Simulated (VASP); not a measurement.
# Si3Ge (Fm-3m) in VASP: further runs

Runs on Si3Ge. Level: PBE. Tasks: relaxation of cell and atoms, single point.

Everything below comes from runs of VASP 6.6.1. Logs are shortened: lines on timing, memory, paths and dates and some standing lists are left out, and cuts for length are marked.

### Step 1. The cell of the first run

The structure is cubic, space group Fm-3m (No. 225). Conventional cell: a = 6.994 Å, b = 6.994 Å, c = 6.994 Å, α = 90.00°, β = 90.00°, γ = 90.00°. Within 4.0 Å of Si (site symmetry -43m) lie 10 Si at 3.03 to 3.50 Å and 4 Ge at 3.03 Å. Si (site symmetry m-3m) has 8 Si at 3.03 Å and 6 Ge at 3.50 Å within 4.0 Å. Within 4.0 Å of Ge (site symmetry m-3m) lie 14 Si at 3.03 to 3.50 Å.

The cell was generated, and may not be a known phase.

### Step 2. Relaxation of cell and atoms, PBE

INCAR reads:

```
SYSTEM = Si3Ge
PREC = Accurate
ENCUT = 500
EDIFF = 1E-7
ISMEAR = 0
SIGMA = 0.2
LREAL = .FALSE.
LASPH = .TRUE.
NELM = 120
ALGO = Normal
ISIF = 3
LWAVE = .FALSE.
LCHARG = .FALSE.
GGA = PE
IBRION = 2
NSW = 36
EDIFFG = -0.08
GGA_COMPAT = .FALSE.
NELMIN = 4
```

KPOINTS reads:

```
Automatic mesh
0
G
  5 5 5
  0 0 0
```

POSCAR reads:

```
Si3Ge
1.0
    0.0000000000      3.4972117000      3.4972117000
    3.4972117000      0.0000000000      3.4972117000
    3.4972117000      3.4972117000      0.0000000000
Si Ge
3 1
Direct
    0.2500000000      0.2500000000      0.2500000000
    0.7500000000      0.7500000000      0.7500000000
    0.5000000000      0.5000000000      0.5000000000
    0.0000000000      0.0000000000      0.0000000000
```

Potentials or basis: VASP PAW PBE potentials, release 64 (Si, Ge_d).

On the command line:

```sh
$ cat potpaw_PBE.64/Si/POTCAR potpaw_PBE.64/Ge_d/POTCAR > POTCAR
$ mpirun -np 1 vasp_std > vasp.out
```

OUTCAR:

```text
SYSTEM = Si3Ge
   PREC = Accurate
   ENCUT = 500
   EDIFF = 1E-7
   ISMEAR = 0
   LREAL = .FALSE.
   LASPH = .TRUE.
   NELM = 120
   ISIF = 3
   GGA = PE
   IBRION = 2
   NSW = 36
   EDIFFG = -0.08
   NELMIN = 4

 ion  position               nearest neighbor table
   1  0.250  0.250  0.250-   4 3.03   4 3.03   4 3.03   3 3.03   4 3.03   3 3.03   3 3.03   3 3.03

   2  0.750  0.750  0.750-   3 3.03   3 3.03   3 3.03   3 3.03   4 3.03   4 3.03   4 3.03   4 3.03

   3  0.500  0.500  0.500-   1 3.03   1 3.03   1 3.03   1 3.03   2 3.03   2 3.03   2 3.03   2 3.03

   4  0.000  0.000  0.000-   2 3.03   2 3.03   2 3.03   1 3.03   2 3.03   1 3.03   1 3.03   1 3.03

  LATTYP: Found a face centered cubic cell.
 ALAT       =     6.9944234000

  Lattice vectors:

 A1 = (   0.0000000000,   3.4972117000,   3.4972117000)
 A2 = (   3.4972117000,   0.0000000000,   3.4972117000)
 A3 = (   3.4972117000,   3.4972117000,   0.0000000000)

Analysis of symmetry for initial positions (statically):
=====================================================================
 Subroutine PRICEL returns:
 Original cell was already a primitive cell.

 Routine SETGRP: Setting up the symmetry group for a
 face centered cubic supercell.

 Subroutine GETGRP returns: Found 48 space group operations
 (whereof 48 operations were pure point group operations)
 out of a pool of 48 trial point group operations.

The static configuration has the point symmetry O_h .

Analysis of symmetry for dynamics (positions and initial velocities):
=====================================================================
 Subroutine PRICEL returns:
 Original cell was already a primitive cell.

 Routine SETGRP: Setting up the symmetry group for a
 face centered cubic supercell.

 Subroutine GETGRP returns: Found 48 space group operations
 (whereof 48 operations were pure point group operations)
 out of a pool of 48 trial point group operations.

The dynamic configuration has the point symmetry O_h .

 Subroutine INISYM returns: Found 48 space group operations
 (whereof 48 operations are pure point group operations),
 and found     1 'primitive' translations

----------------------------------------------------------------------------------------

                                     Primitive cell

  volume of cell :      85.5452

  direct lattice vectors                    reciprocal lattice vectors
     0.000000000  3.497211700  3.497211700    -0.142971042  0.142971042  0.142971042
     3.497211700  0.000000000  3.497211700     0.142971042 -0.142971042  0.142971042
     3.497211700  3.497211700  0.000000000     0.142971042  0.142971042 -0.142971042

  length of vectors
     4.945804217  4.945804217  4.945804217     0.247633108  0.247633108  0.247633108

  position of ions in fractional coordinates (direct lattice)
     0.250000000  0.250000000  0.250000000
     0.750000000  0.750000000  0.750000000
     0.500000000  0.500000000  0.500000000
     0.000000000  0.000000000  0.000000000

  ion indices of the primitive-cell ions
   primitive index   ion index
                 1           1
                 2           2
                 3           3
                 4           4

----------------------------------------------------------------------------------------

 KPOINTS: Automatic mesh

Automatic generation of k-mesh.
 Grid dimensions read from file:
 generate k-points for:    5    5    5

 Generating k-lattice:

  Cartesian coordinates                     Fractional coordinates (reciprocal lattice)
    -0.028594208  0.028594208  0.028594208     0.200000000  0.000000000  0.000000000
     0.028594208 -0.028594208  0.028594208     0.000000000  0.200000000  0.000000000
     0.028594208  0.028594208 -0.028594208     0.000000000  0.000000000  0.200000000

  Length of vectors
     0.049526622  0.049526622  0.049526622

  Shift w.r.t. Gamma in fractional coordinates (k-lattice)
     0.000000000  0.000000000  0.000000000

 Subroutine IBZKPT returns following result:
 ===========================================

 Found     10 irreducible k-points:

 Following reciprocal coordinates:
            Coordinates               Weight
  0.000000  0.000000  0.000000      1.000000
  0.200000  0.000000  0.000000      8.000000
  0.400000  0.000000  0.000000      8.000000
  0.200000  0.200000  0.000000      6.000000
  0.400000  0.200000  0.000000     24.000000
 -0.400000  0.200000  0.000000     24.000000
 -0.200000  0.200000  0.000000     12.000000
  0.400000  0.400000  0.000000      6.000000
 -0.400000  0.400000  0.000000     12.000000
 -0.400000  0.400000  0.200000     24.000000
   k-points           NKPTS =     10   k-points in BZ     NKDIM =     10   number of bands    NBANDS=     17
   number of dos      NEDOS =    301   number of ions     NIONS =      4
   total plane-waves  NPLWV =  46656
   dimension x,y,z NGX =    36 NGY =   36 NGZ =   36
   dimension x,y,z NGXF=    72 NGYF=   72 NGZF=   72
   ions per type =               3   1
   NGX,Y,Z   is equivalent  to a cutoff of  12.10, 12.10, 12.10 a.u.
   NGXF,Y,Z  is equivalent  to a cutoff of  24.20, 24.20, 24.20 a.u.
 SYSTEM =  Si3Ge
   PREC   = accura    normal or accurate (medium, high low for compatibility)
   ISTART =      0    job   : 0-new  1-cont  2-samecut
   ICHARG =      2    charge: 1-file 2-atom 10-const
   ISPIN  =      1    spin polarized calculation?
   LNONCOLLINEAR =      F non collinear calculations
   LSORBIT =      F    spin-orbit coupling
   LASPH  =      T    aspherical Exc in radial PAW
   ENCUT  =  500.0 eV  36.75 Ry    6.06 a.u.   9.02  9.02  9.02*2*pi/ulx,y,z
   NELM   =    120;   NELMIN=  4; NELMDL= -5     # of ELM steps
   EDIFF  = 0.1E-06   stopping-criterion for ELM
   LREAL  =      F    real-space projection
   EDIFFG = -.8E-01   stopping-criterion for IOM
   NSW    =     36    number of steps for IOM
   IBRION =      2    ionic relax: 0-MD 1-quasi-New 2-CG
   NFREE  =      1    steps in history (QN), initial steepest desc. (CG)
   ISIF   =      3    stress and relaxation
   ISYM   =      2    0-nonsym 1-usesym 2-fastsym
   POTIM  = 0.5000    time-step for ionic-motion
   TEBEG  =    0.0;   TEEND  =   0.0 temperature during run
   PSTRESS=    0.0 pullay stress
   NELECT =      26.0000    total number of electrons
   NUPDOWN=      -1.0000    fix difference up-down
   EMIN   =  10.00;   EMAX   =-10.00  energy-range for DOS
   EFERMI =   0.00;   METHOD = LEGACY
   ISMEAR =     0;   SIGMA  =   0.20  broadening in eV -4-tet -1-fermi 0-gaus
   EFERMI_NEDOS =   21; number of points for ismear=-14 and -15
   IALGO  =     38    algorithm
   IMIX   =      4    mixing-type and parameters
     AMIX     =   0.40;   BMIX     =  1.00
     AMIX_MAG =   1.60;   BMIX_MAG =  1.00
  volume/ion in A,a.u.               =      21.39       144.32
  Fermi-wavevector in a.u.,A,eV,Ry     =   1.100696  2.080014 16.483887  1.211532
  Thomas-Fermi vector in A             =   2.237111
   LORBIT       =      0    0 simple, 1 ext, 2 COOP (PROOUT), +10 PAW based schemes
   GGA     = PE    functional components
   LHFCALC =     F    Hartree Fock is set to
   AEXX    =    0.0000 exact exchange contribution
   IVDW    =     0    specifies the selected vdW correction
   LEPSILON=     F    determine dielectric tensor
   LRPA    =     F    only Hartree local field effects (RPA)
 conjugate gradient relaxation of ions
 non-spin polarized calculation
 Gauss-broadening in eV      SIGMA  =   0.20
  energy-cutoff  :      500.00
  volume of cell :       85.55
 maximum number of plane-waves:      2190
   NGX = 17   NGY = 17   NGZ = 17

--------------------------------------- Ionic step        1  -------------------------------------------

 number of electron      25.9999988 magnetization

 Free energy of the ion-electron system (eV)
  ---------------------------------------------------
  ext. energy  EPLUGINS =         0.00000000
  ---------------------------------------------------
  free energy    TOTEN  =       -17.26727345 eV

  energy without entropy =      -17.15378127  energy(sigma->0) =      -17.21052736

 E-fermi :   5.6008     XC(G=0):  -9.9293

 val. band max:        5.5730659831   @ k =   0.2000   0.2000   0.0000
 cond. band min:       5.6397689760   @ k =   0.2000   0.2000   0.0000
 fundamental gap:      0.0667029930
 Fermi energy:         5.6007630374

 k-point     1 :       0.0000    0.0000    0.0000
  band No.  band energies     occupation
      1     -19.1228      2.00000
      2     -19.1228      2.00000
      3     -19.1228      2.00000
      4     -19.1179      2.00000
      5     -19.1179      2.00000
      6      -5.8821      2.00000
[... 9 lines left out ...]
     16       5.2592      1.98427
     17       5.2592      1.98427
[... 238 lines left out ...]
 POSITION                                       TOTAL-FORCE (eV/Angst)
 -----------------------------------------------------------------------------------
      1.60235      1.60235      1.60235        -0.000000      0.000000     -0.000000
      4.80705      4.80705      4.80705         0.000000     -0.000000      0.000000
      3.20470      3.20470      3.20470        -0.000000     -0.000000     -0.000000
      3.20470      0.00000      3.20470        -0.000000     -0.000000     -0.000000
 -----------------------------------------------------------------------------------
    total drift:                               -0.000000      0.000000      0.000000

  FREE ENERGIE OF THE ION-ELECTRON SYSTEM (eV)
  ---------------------------------------------------
  free  energy   TOTEN  =       -18.5331385170 eV

  energy  without entropy=      -18.4736406394  energy(sigma->0) =      -18.50338958

--------------------------------------- Ionic step        3  -------------------------------------------

 number of electron      25.9999993 magnetization

 Free energy of the ion-electron system (eV)
  ---------------------------------------------------
  ext. energy  EPLUGINS =         0.00000000
  ---------------------------------------------------
  free energy    TOTEN  =       -18.57813437 eV

  energy without entropy =      -18.52314889  energy(sigma->0) =      -18.55064163

 E-fermi :   9.1660     XC(G=0): -11.2207

 val. band max:        9.1038744777   @ k =   0.2000   0.2000   0.0000
 cond. band min:       9.1800331418   @ k =  -0.4000   0.2000   0.0000
 fundamental gap:      0.0761586641
 Fermi energy:         9.1660327540

 k-point     1 :       0.0000    0.0000    0.0000
  band No.  band energies     occupation
      1     -15.7404      2.00000
      2     -15.7404      2.00000
      3     -15.7404      2.00000
      4     -15.7256      2.00000
      5     -15.7256      2.00000
      6      -4.9362      2.00000
[... 9 lines left out ...]
     16       8.4733      2.00000
     17       9.0655      1.52274
[... 200 lines left out ...]
 POSITION                                       TOTAL-FORCE (eV/Angst)
 -----------------------------------------------------------------------------------
      1.57714      1.57714      1.57714        -0.000000      0.000000     -0.000000
      4.73142      4.73142      4.73142         0.000000     -0.000000      0.000000
      3.15428      3.15428      3.15428         0.000000      0.000000      0.000000
      0.00000      0.00000      0.00000         0.000000      0.000000      0.000000
 -----------------------------------------------------------------------------------
    total drift:                               -0.000000      0.000000      0.000000

  FREE ENERGIE OF THE ION-ELECTRON SYSTEM (eV)
  ---------------------------------------------------
  free  energy   TOTEN  =       -18.5781343683 eV

  energy  without entropy=      -18.5231488924  energy(sigma->0) =      -18.55064163

 reached required accuracy - stopping structural energy minimisation
```

Wall time 44 s (1 thread of Intel Xeon 8481C, shared host); peak memory 0.21 GiB.

Results:

```
Free energy                           : -18.5781 eV
Relaxed volume                        : 15.69 Å³/atom
Relaxed cell                          : a = 4.461 Å, b = 4.461 Å, c = 4.461 Å, α = 60.00°, β = 60.00°, γ = 60.00°
Space group after relaxing (to 0.1 Å) : Fm-3m (No. 225)
Energy gained by relaxing             : 327.7 meV/atom
Ionic steps                           : 3
Pressure after relaxing               : -0.3 GPa
```

The path:
```tsv
step	energy change (eV)	largest force (eV/Å)	pressure (GPa)	volume (Å³)
1	0.0000	0.0000	-12.99	85.55
2	-1.2659	0.0000	-4.25	65.83
3	-1.3109	0.0000	-0.33	62.77
```

Final structure:
```
CELL_PARAMETERS angstrom
0.00000 3.15428 3.15428
3.15428 0.00000 3.15428
3.15428 3.15428 0.00000
ATOMIC_POSITIONS crystal
Si 0.25000 0.25000 0.25000
Si 0.75000 0.75000 0.75000
Si 0.50000 0.50000 0.50000
Ge 0.00000 0.00000 0.00000
```

Caveat: the volume moved by over 15 % at a fixed basis, so the end points are rough; the highest band is partly filled, so the run has too few bands.

(Part 1 of 2 ends here.)
